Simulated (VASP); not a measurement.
Wanted: the native input for a VASP 6.6.1 run.

- Task: single point
- Functional: PBE
- Dispersion: D3(BJ)
- Potentials or basis: VASP PAW PBE potentials, release 64 (Zr_sv, Se, Hf_pv, Te)
- Cutoff: 400 eV
- k mesh: 9 × 9 × 1
- Occupations: gaussian, width 0.05 eV
- Spin: no spin polarisation
- Dipole correction: yes
- Further INCAR settings: ALGO = Normal; EDIFF = 1e-06; NBANDS = 32; NELMDL = -8

The structure of HfZrTe2Se2 lies in POSCAR:

```
HfZrTe2Se2
1.0
    3.8100757173      0.0000000000      0.0000000000
   -1.9050378586      3.2996223615      0.0000000000
    0.0000000000      0.0000000000     24.3967315845
Zr Se Hf Te
1 2 1 2
Direct
    0.0000000000      0.0000000000      0.2487022733
    0.3333333333      0.6666666667      0.3129720346
    0.6666666667      0.3333333333      0.1844509370
    0.1666666667      0.6666666667      0.5185473992
    0.5000000000      1.3333333333      0.5953290901
    0.5000000000      1.3333333333      0.4421419000
```

This cell differs from its parent crystal: layers slid over each other, then relaxed in part.

These files were run (other wordings do the same):

INCAR

```
ALGO = Normal ; DIPOL = 0.5 0.5 0.384
EDIFF = 1E-6 ; ENCUT = 400
GGA = PE ; GGA_COMPAT = F
IDIPOL = 3 ; ISIF = 2
ISMEAR = 0 ; IVDW = 12
LASPH = T ; LCHARG = T
LDIPOL = T ; LELF = T
LREAL = F ; LVACPOTAV = T
LVHAR = T ; LWAVE = F
NBANDS = 32 ; NELM = 120
NELMDL = -8 ; PREC = Accurate
SIGMA = 0.05
```

KPOINTS

```
k-points
0
Gamma
  9 9 1
```

Potentials or basis: VASP PAW PBE potentials, release 64 (Zr_sv, Se, Hf_pv, Te).

Launch:

```bash
$ cat potpaw_PBE.64/Zr_sv/POTCAR potpaw_PBE.64/Se/POTCAR potpaw_PBE.64/Hf_pv/POTCAR potpaw_PBE.64/Te/POTCAR > POTCAR
$ mpirun -np 1 vasp_std > vasp.out
```

It gave:

```json
{
  "Largest force": "0.070 eV/Å",
  "Band gap on the k mesh": "0.08 eV (least direct gap 0.51 eV)",
  "Dispersion energy per atom": "-0.349 eV"
}
```

Caveat: the cell differs from its parent crystal (layers slid over each other, then relaxed in part); semilocal functionals underestimate gaps, and a narrow one can read as zero; spin-orbit coupling is left out, which moves the levels of the heavy elements.

Run time: 8.9 min on 1 thread of Oxide Virtual Turin-like Processor (shared host), peak memory 0.53 GiB.
